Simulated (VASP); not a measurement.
Input of a VASP 6.6.1 run:

Contents of INCAR:

```
SYSTEM = GaAs
PREC     = Accurate       ! precision mode
ENCUT    = 500            ! plane-wave cutoff, eV
EDIFF    = 1E-6           ! SCF threshold, eV
ISMEAR   = -1             ! smearing method
SIGMA    = 0.1            ! smearing width, eV
LREAL    = .FALSE.        ! projectors in reciprocal space
LASPH    = .TRUE.         ! aspherical terms in the spheres
NELM     = 200            ! most SCF steps
ALGO     = Normal         ! electronic algorithm
ISIF     = 2              ! what is computed and relaxed
LWAVE    = .FALSE.        ! write WAVECAR
LCHARG   = .FALSE.        ! write CHGCAR
MAGMOM   = 0 0 0 0 0 0    ! initial moments
LORBIT   = 11             ! projections on sites
LSORBIT  = .TRUE.         ! spin-orbit coupling
GGA_COMPAT= .FALSE.      
LORBMOM  = .TRUE.       
GGA      = PE             ! functional
NBANDS   = 30             ! bands
```

Contents of KPOINTS:

```
regular mesh
0
G
  7 7 7
  0 0 0
```

File POSCAR:

```
GaAs
1.0
    0.0000000000      2.8750910000      2.8750910000
    2.8750910000      0.0000000000      2.8750910000
    2.8750910000      2.8750910000      0.0000000000
Ga As
1 1
Direct
    0.0000000000      0.0000000000      0.0000000000
    0.2500000000      0.2500000000      0.2500000000
```

Potentials or basis: VASP PAW PBE potentials, release 64 (Ga_d, As).

The run is started by

```console
$ cat potpaw_PBE.64/Ga_d/POTCAR potpaw_PBE.64/As/POTCAR > POTCAR
$ mpirun -np 1 vasp_ncl > vasp.out
```

(1) What does it give for the pressure?

(2) Estimate the net moment.

## Answers

(1) 0.0 GPa.

(2) 0.00 μB per cell.

Cost: the PBE single point with spin-orbit coupling behind this (2 atoms in its input) needed 88 s of wall time on one MPI rank of Intel Xeon 8481C. The host was shared with other jobs, which can slow a run.
